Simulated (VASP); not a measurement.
A run of VASP 6.6.1:

The input INCAR:

```
ALGO     = Normal         # electronic algorithm
EDIFF    = 1E-7           # SCF threshold, eV
ENCUT    = 520            # plane-wave cutoff, eV
GGA      = PE             # functional
ISIF     = 2              # what is computed and relaxed
ISMEAR   = -1             # smearing method
LASPH    = True           # aspherical terms in the spheres
LCHARG   = False          # write CHGCAR
LREAL    = False          # projectors in reciprocal space
LWAVE    = False          # write WAVECAR
NBANDS   = 16             # bands
NELM     = 80             # most SCF steps
PREC     = Accurate       # precision mode
SIGMA    = 0.02           # smearing width, eV
```

Contents of KPOINTS:

```
k-points
0
Gamma
  6 6 6
```

POSCAR

```
InSb
1.0
   -0.0699120305      3.2751912474      3.2751912474
    3.2751912474     -0.0699120305      3.2751912474
    3.2751912474      3.2751912474     -0.0699120305
In Sb
1 1
Direct
   -0.0017440912     -0.0017440912     -0.0017440912
    0.2517440912      0.2517440912      0.2517440912
```

Potentials or basis: VASP PAW PBE potentials, release 64 (In_d, Sb).

The run is started by

```bash
$ cat potpaw_PBE.64/In_d/POTCAR potpaw_PBE.64/Sb/POTCAR > POTCAR
$ mpirun -np 1 vasp_std > vasp.out
```

Hardware: 1 thread of Intel(R) Xeon(R) Platinum 8259CL CPU @ 2.50GHz (Skylake/Cascade Lake), with other jobs on the host.

**Question.** Estimate the wall time of this run.

**Answer.** Wall time 43 s on 1 thread of Intel(R) Xeon(R) Platinum 8259CL CPU @ 2.50GHz (Skylake/Cascade Lake), with other jobs on the host, peak memory 0.22 GiB. Counts: scf iterations 15, k points 32.
